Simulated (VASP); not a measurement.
Set up this calculation in VASP 6.6.1, as the native input.

- Task: single point
- Functional: PBE
- Potentials or basis: VASP PAW PBE potentials, release 64 (Mn_pv, Zn, As)
- Cutoff: 520 eV
- k mesh: 12 × 12 × 6
- Occupations: gaussian, width 0.1 eV
- Spin: no spin polarisation
- Dipole correction: no
- Further INCAR settings: ALGO = Fast; EDIFF = 1e-06; NBANDS = 32

The structure of Mn2ZnAs2 lies in POSCAR:

```
Mn2ZnAs2
1.0
    4.1529412166      0.0000000000      0.0000000000
   -2.0764706083      3.5965525940      0.0000000000
    0.0000000000      0.0000000000      6.6584836019
Mn Zn As
2 1 2
Direct
    0.3333333333      0.6666666667      0.3694400000
    0.6666666667      0.3333333333      0.6305600000
    0.0000000000      0.0000000000      0.0000000000
    0.3333333333      0.6666666667      0.7679300000
    0.6666666667      0.3333333333      0.2320700000
```

The input as run:

INCAR

```
PREC = Accurate
ENCUT = 520
EDIFF = 1E-6
ISMEAR = 0
SIGMA = 0.1
LREAL = F
LASPH = T
NELM = 60
ALGO = Fast
ISIF = 2
LWAVE = F
LCHARG = F
GGA = PE
NBANDS = 32
```

KPOINTS

```
regular mesh
0
Gamma
  12 12 6
```

Potentials or basis: VASP PAW PBE potentials, release 64 (Mn_pv, Zn, As).

The run is started by

```sh
$ cat potpaw_PBE.64/Mn_pv/POTCAR potpaw_PBE.64/Zn/POTCAR potpaw_PBE.64/As/POTCAR > POTCAR
$ mpirun -np 1 vasp_std > vasp.out
```

It gave:

```yaml
Pressure: -17.2 GPa
Largest_force: 2.005 eV/Å
Band_gap_on_the_k_mesh: zero (bands 24 and 25 overlap by 0.22 eV)
```

Caveat: the cell stands under tension; the run has no spin polarisation; forces of over 1 eV/Å act on the atoms, so gaps and moduli don't describe the material at rest.

It took 4.2 min on 1 thread of Intel Xeon 8481C (shared host), peak memory 0.45 GiB.
